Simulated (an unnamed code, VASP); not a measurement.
One calculation of Na2Li2ZrP2, two programs

```xyz
7
Lattice="-1.8606 1.8606 7.3384 1.8606 -1.8606 7.3384 1.8606 1.8606 -7.3384" Properties=species:S:1:pos:R:3 pbc="T T T"
Na    0.0000    0.0000    5.8172
Na    0.0000    0.0000    8.8597
Li    1.8606    0.0000    0.0000
Li    0.0000    1.8606    0.0000
Zr    0.0000    0.0000    0.0000
P     0.0000    0.0000    2.6767
P     0.0000    0.0000   12.0002
```

Change from the starting cell: species swapped into the Ca2CuCl2O2 type (I4/mmm, No. 139).

Alike in both runs: task relaxation of cell and atoms; functional PBE; k mesh 6 × 6 × 6; occupations gaussian, width 0.2 eV; no spin polarisation.

|  | VASP | unnamed code |
| --- | --- | --- |
| version | VASP 6.6.1 | unnamed code |
| potentials or method | VASP PAW PBE potentials, release 64 (Na_pv, Li_sv, Zr_sv, P) | scalar-relativistic, plane waves, PAW |
| plane-wave cutoff (eV) | 600 | 420 |
| valence electrons in the cell | 42 | 46 |

The unnamed code gave:

| Property | Result |
| --- | --- |
| gap on the k mesh at the Fermi level, each at its own relaxed structure (eV) | none |
| relaxed volume (Å³/atom) | 31.71 |
| relaxed length of the cell vector where the two differ most in proportion (Å) | 8.603 |

Problem. What did VASP give for the same quantities?

Solution. gap on the k mesh at the Fermi level, each at its own relaxed structure (eV): none; relaxed volume (Å³/atom): 29.28; relaxed length of the cell vector where the two differ most in proportion (Å): 8.552.

A gap of «none» marks a metal or a gap that the smearing closes. One of these differences is far larger than is usual between the two programs; its cause wasn't traced. VASP's potentials hold 42 valence electrons a cell and the unnamed code's 46, so a difference there can come from the potentials and not from the codes.

The k mesh is coarse, so the values compare programs but aren't converged. Noted on VASP's run: the cutoff is under 1.25 times that of the potentials, so the pressure is a little rough; the volume moved by over 15 %.

Cost of the runs:

- unnamed code: 108 s of wall time on 1 thread of an Intel Xeon Platinum 8375C (Ice Lake), started by `dft run input.yaml --threads 1 --pin off --max-ram 2560MiB --backend cpu --events-out ev --progress --plain --runs-dir out`.

Each run was timed once on a host shared with other jobs, which can slow it. The unnamed code's time covers its whole relaxation, of 14 steps. The unnamed code was a development build. These times show the scale of the cost.
